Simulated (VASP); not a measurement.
Sr4Er:

```
Sr Er
1.0
     3.16257    1.82591    4.05823
    -3.16257    1.82591    4.05823
     0.00000   -3.65182    4.05823
Sr Er
4 1
Direct
  0.50000 0.50000 0.00000
  0.00000 0.50000 0.50000
  0.50000 0.00000 0.50000
  0.00000 0.00000 0.00000
  0.50000 0.50000 0.50000
```

The cell was generated, and may not be a known phase.

| Item | Value |
| --- | --- |
| Program | VASP 6.6.1 |
| Task | relaxation of cell and atoms |
| Functional | PBE |
| Potentials or basis | VASP PAW PBE potentials, release 64 (Sr_sv, Er_3), 4f in core |
| Cutoff | 500 eV |
| k mesh | 3 × 3 × 3 |
| Occupations | gaussian, width 0.1 eV |
| Spin | no spin polarisation |

At the start: pressure 22.9 GPa; volume 28.12 Å³/atom.

Problem. Where does the relaxation end?

Solution. Over 11 steps the energy falls by 1449.4 meV/atom and the volume is 56.25 Å³/atom (+100.0 %); space group R-3m (No. 166, to 0.1 Å) before and after.

Step by step:
| step | energy change (eV) | largest force (eV/Å) | pressure (GPa) | volume (Å³) |
| --- | --- | --- | --- | --- |
| 1 | 0.0000 | 0.0000 | 22.86 | 140.61 |
| 2 | -6.6885 | 0.0000 | 2.68 | 238.17 |
| 3 | -7.0728 | 0.0000 | 0.82 | 270.02 |
| 4 | -6.9526 | 0.0000 | -1.18 | 341.70 |
| 5 | -7.1442 | 0.0000 | -0.18 | 297.83 |
| 6 | -7.1451 | 0.0000 | -0.06 | 293.93 |
| 7 | -7.1579 | 0.0000 | -0.07 | 292.37 |
| 8 | -7.1954 | 0.0000 | -0.07 | 287.51 |
| 9 | -7.2420 | 0.0000 | 0.10 | 276.93 |
| 10 | -7.2439 | 0.0000 | 0.19 | 273.44 |
| 11 | -7.2471 | 0.0000 | -0.07 | 281.25 |

Final structure:
```yaml
crystal:
  lattice:
    - [4.45086, 2.56971, 4.09837]
    - [-4.45086, 2.56971, 4.09837]
    - [0.00000, -5.13941, 4.09837]
  atoms:
    - { symbol: Sr, position: [0.50000, 0.50000, 0.00000] }
    - { symbol: Sr, position: [0.00000, 0.50000, 0.50000] }
    - { symbol: Sr, position: [0.50000, 0.00000, 0.50000] }
    - { symbol: Sr, position: [0.00000, 0.00000, 0.00000] }
    - { symbol: Er, position: [0.50000, 0.50000, 0.50000] }
```

Caveat: the k points lie up to 0.32 Å⁻¹ apart in the final cell, too coarse for converged energies and pressures of a metal; the volume moved by over 15 % at a fixed basis, so the end points are rough.

Cost: the PBE cell relaxation behind this (5 atoms in its input) took 2.5 min of wall time on one MPI rank of Intel Xeon 6975P-C (Granite Rapids). Command: `mpirun -np 1 vasp_std > vasp.out`. The host was shared with other jobs, which can slow a run.
